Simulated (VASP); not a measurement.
# LaO in VASP: single point with PBE

Aim: the single point of LaO with PBE.

Program: VASP 6.6.1. These are calculated values, not measurements. Logs are shortened: lines on timing, memory, paths and dates and some standing lists are left out, and cuts for length are marked.

## (1) The cell of the first run

The cell holds a slab with vacuum, 4 atoms: a = 3.952 Å, b = 3.952 Å, c = 19.310 Å, α = 90.00°, β = 90.00°, γ = 120.00°.

## (2) Single point, PBE

The input, INCAR:

```
PREC     = Accurate       # precision mode
ENCUT    = 520            # plane-wave cutoff, eV
EDIFF    = 1E-6           # SCF threshold, eV
ISMEAR   = 0              # smearing method
SIGMA    = 0.05           # smearing width, eV
LREAL    = F              # projectors in reciprocal space
LASPH    = T              # aspherical terms in the spheres
NELM     = 200            # most SCF steps
ALGO     = Normal         # electronic algorithm
ISIF     = 2              # what is computed and relaxed
LWAVE    = F              # write WAVECAR
LCHARG   = T              # write CHGCAR
LDIPOL   = T            
IDIPOL   = 3            
DIPOL    = 0.5 0.5 0.400
GGA      = PE             # functional
LELF     = T              # ELF
LVHAR    = T            
LVACPOTAV= T            
NBANDS   = 25             # bands
GGA_COMPAT= F            
LMAXMIX  = 6              # l up to which the mixer works
NELMDL   = -8
```

The input, KPOINTS:

```
Automatic mesh
0
Gamma
  12 12 1
```

The input, POSCAR:

```
LaO
1.0
    3.9524619128      0.0000000000      0.0000000000
   -1.9762309564      3.4229324240      0.0000000000
    0.0000000000      0.0000000000     19.3104678207
O La
2 2
Direct
    0.3333333333      0.6666666667      0.3162946283
    0.0000000000      0.0000000000      0.4273859407
    0.6666666667      0.3333333333      0.3479869525
    0.3333333333      0.6666666667      0.5084356597
```

Potentials or basis: VASP PAW PBE potentials, release 64 (O, La).

Command:

```console
$ cat potpaw_PBE.64/O/POTCAR potpaw_PBE.64/La/POTCAR > POTCAR
$ mpirun -np 1 vasp_std > vasp.out
```

OUTCAR:

```text
PREC = Accurate
   ENCUT = 520
   EDIFF = 1E-6
   ISMEAR = 0
   LREAL = F
   LASPH = T
   NELM = 200
   ISIF = 2
   GGA = PE
   NELMDL = -8

 ion  position               nearest neighbor table
   1  0.333  0.667  0.316-   3 2.36   3 2.36   3 2.36
   2  0.000  0.000  0.427-   3 2.75   3 2.75   3 2.75   4 2.77   4 2.77   4 2.77
   3  0.667  0.333  0.348-   1 2.36   1 2.36   1 2.36   2 2.75   2 2.75   2 2.75
   4  0.333  0.667  0.508-   2 2.77   2 2.77   2 2.77

  LATTYP: Found a hexagonal cell.
 ALAT       =     3.9524619128
 C/A-ratio  =     4.8856809368

  Lattice vectors:

 A1 = (   3.9524619128,   0.0000000000,   0.0000000000)
 A2 = (  -1.9762309564,   3.4229324240,   0.0000000000)
 A3 = (   0.0000000000,   0.0000000000,  19.3104678207)

Analysis of symmetry for initial positions (statically):
=====================================================================
 Subroutine PRICEL returns:
 Original cell was already a primitive cell.

 Routine SETGRP: Setting up the symmetry group for a
 hexagonal supercell.

 Subroutine GETGRP returns: Found  6 space group operations
 (whereof  6 operations were pure point group operations)
 out of a pool of 24 trial point group operations.

The static configuration has the point symmetry C_3v.

Analysis of symmetry for dynamics (positions and initial velocities):
=====================================================================
 Subroutine PRICEL returns:
 Original cell was already a primitive cell.

 Routine SETGRP: Setting up the symmetry group for a
 hexagonal supercell.

 Subroutine GETGRP returns: Found  6 space group operations
 (whereof  6 operations were pure point group operations)
 out of a pool of 24 trial point group operations.

The dynamic configuration has the point symmetry C_3v.

 Subroutine INISYM returns: Found  6 space group operations
 (whereof  6 operations are pure point group operations),
 and found     1 'primitive' translations

----------------------------------------------------------------------------------------

                                     Primitive cell

  volume of cell :     261.2515

  direct lattice vectors                    reciprocal lattice vectors
     3.952461913  0.000000000  0.000000000     0.253006866  0.146073582  0.000000000
    -1.976230956  3.422932424  0.000000000     0.000000000  0.292147164  0.000000000
     0.000000000  0.000000000 19.310467821     0.000000000  0.000000000  0.051785384

  length of vectors
[... 85 lines left out ...]
   NFREE  =      0    steps in history (QN), initial steepest desc. (CG)
   ISIF   =      2    stress and relaxation
   ISYM   =      2    0-nonsym 1-usesym 2-fastsym
   POTIM  = 0.5000    time-step for ionic-motion
   TEBEG  =    0.0;   TEEND  =   0.0 temperature during run
   PSTRESS=    0.0 pullay stress
   NELECT =      34.0000    total number of electrons
   NUPDOWN=      -1.0000    fix difference up-down
   EMIN   =  10.00;   EMAX   =-10.00  energy-range for DOS
   EFERMI =   0.00;   METHOD = LEGACY
   ISMEAR =     0;   SIGMA  =   0.05  broadening in eV -4-tet -1-fermi 0-gaus
   EFERMI_NEDOS =   21; number of points for ismear=-14 and -15
   IALGO  =     38    algorithm
   IMIX   =      4    mixing-type and parameters
     AMIX     =   0.40;   BMIX     =  1.00
     AMIX_MAG =   1.60;   BMIX_MAG =  1.00
  volume/ion in A,a.u.               =      65.31       440.75
  Fermi-wavevector in a.u.,A,eV,Ry     =   0.829624  1.567763  9.364573  0.688277
  Thomas-Fermi vector in A             =   1.942203
   LORBIT       =      0    0 simple, 1 ext, 2 COOP (PROOUT), +10 PAW based schemes
   GGA     = PE    functional components
   LHFCALC =     F    Hartree Fock is set to
   AEXX    =    0.0000 exact exchange contribution
   IVDW    =     0    specifies the selected vdW correction
   LEPSILON=     F    determine dielectric tensor
   LRPA    =     F    only Hartree local field effects (RPA)
 non-spin polarized calculation
 Gauss-broadening in eV      SIGMA  =   0.05
  energy-cutoff  :      520.00
  volume of cell :      261.25
 maximum number of plane-waves:      7077
 NGX is ok and might be reduce to    30
   NGX = 15   NGY = 15   NGZ = 71

 dipolmoment           0.000000      0.000000     -0.003659 electrons x Angstroem

 number of electron      33.9999984 magnetization

 dipolmoment           0.000000      0.000000      0.018544 electrons x Angstroem

 Free energy of the ion-electron system (eV)
  ---------------------------------------------------
  ext. energy  EPLUGINS =         0.00000000
  ---------------------------------------------------
  free energy    TOTEN  =       -29.24776660 eV

  energy without entropy =      -29.23924918  energy(sigma->0) =      -29.24350789

 E-fermi :   0.6452     XC(G=0):  -4.0528

 val. band max:        0.6326629964   @ k =   0.2500   0.0833   0.0000
 cond. band min:       0.6574282462   @ k =   0.1667   0.1667   0.0000
 fundamental gap:      0.0247652497
 Fermi energy:         0.6451730872

 k-point     1 :       0.0000    0.0000    0.0000
  band No.  band energies     occupation
      1     -32.9656      2.00000
      2     -31.9286      2.00000
      3     -18.1100      2.00000
      4     -17.4364      2.00000
      5     -16.2598      2.00000
      6     -16.2445      2.00000
[... 521 lines left out ...]
     24       2.0675      0.00000
     25       2.0958      0.00000

------------------------ aborting loop because EDIFF is reached ----------------------------------------

  FORCE on cell =-STRESS in cart. coord.  units (eV):
  Direction    XX          YY          ZZ          XY          YZ          ZX
  --------------------------------------------------------------------------------------
  -------------------------------------------------------------------------------------
  Total       -5.7379484     -5.7379484     -1.3085308     -0.0000000      0.0000000      0.0000000
  in kB      -35.1891199    -35.1891199     -8.0248278     -0.0000000      0.0000000      0.0000000
  external PRESSURE =     -26.1343559 kB  Pullay stress =       0.0000000 kB

 VOLUME and BASIS-vectors are now :
 -----------------------------------------------------------------------------
  energy-cutoff  :      520.00
  volume of cell :      261.25
      direct lattice vectors                 reciprocal lattice vectors
     3.952461913  0.000000000  0.000000000     0.253006866  0.146073582  0.000000000
    -1.976230956  3.422932424  0.000000000     0.000000000  0.292147164  0.000000000
     0.000000000  0.000000000 19.310467821     0.000000000  0.000000000  0.051785384

 POSITION                                       TOTAL-FORCE (eV/Angst)
 -----------------------------------------------------------------------------------
     -0.00000      2.28195      6.10780         0.000000      0.000000     -0.014821
      0.00000      0.00000      8.25302        -0.000000      0.000000      0.414299
      1.97623      1.14098      6.71979        -0.000000      0.000000      0.212510
     -0.00000      2.28195      9.81813         0.000000     -0.000000     -0.611988
 -----------------------------------------------------------------------------------
    total drift:                                0.000000     -0.000000      0.000790

  FREE ENERGIE OF THE ION-ELECTRON SYSTEM (eV)
  ---------------------------------------------------
  free  energy   TOTEN  =       -29.2477666002 eV

  energy  without entropy=      -29.2392491773  energy(sigma->0) =      -29.24350789

 vacuum level on the upper side and lower side of the slab         3.776         3.532
```

OSZICAR:

```text
N       E                     dE             d eps       ncg     rms          rms(c)
DAV:   1     0.511718516924E+03    0.51172E+03   -0.12385E+04   950   0.139E+03
DAV:   2     0.136321778683E+03   -0.37540E+03   -0.34745E+03  1564   0.277E+02
DAV:   3    -0.172423576745E+02   -0.15356E+03   -0.14857E+03  1470   0.228E+02
DAV:   4    -0.338044421085E+02   -0.16562E+02   -0.15924E+02  1736   0.739E+01
[... 19 lines left out ...]
DAV:  24    -0.292477495000E+02   -0.41388E-04   -0.57923E-06  1388   0.154E-02    0.129E-03
DAV:  25    -0.292477596639E+02   -0.10164E-04   -0.16056E-06  1036   0.827E-03    0.113E-03
DAV:  26    -0.292477650053E+02   -0.53415E-05   -0.74969E-07   972   0.834E-03    0.595E-04
DAV:  27    -0.292477661271E+02   -0.11218E-05   -0.33861E-07   868   0.687E-03    0.563E-04
DAV:  28    -0.292477666002E+02   -0.47310E-06   -0.22030E-07   852   0.672E-03
   1 F= -.29247767E+02 E0= -.29243508E+02  d E =-.851742E-02
```

Wall time 11 min (1 thread of Intel Xeon 8481C, shared host); peak memory 0.42 GiB.

What came out:

* Free energy: -29.2478 eV
* Largest force: 0.612 eV/Å
* Band gap on the k mesh: zero (bands 17 and 18 overlap by 0.27 eV)

Forces in eV/Å, atoms in the order of the input:
```
O    0.000  0.000 -0.015
O    0.000  0.000  0.414
La   0.000  0.000  0.213
La   0.000  0.000 -0.612
```

Caveat: spin-orbit coupling is left out, which moves the levels of the heavy elements.

The gap in the log of VASP goes by the Fermi energy; the results here count the filled bands.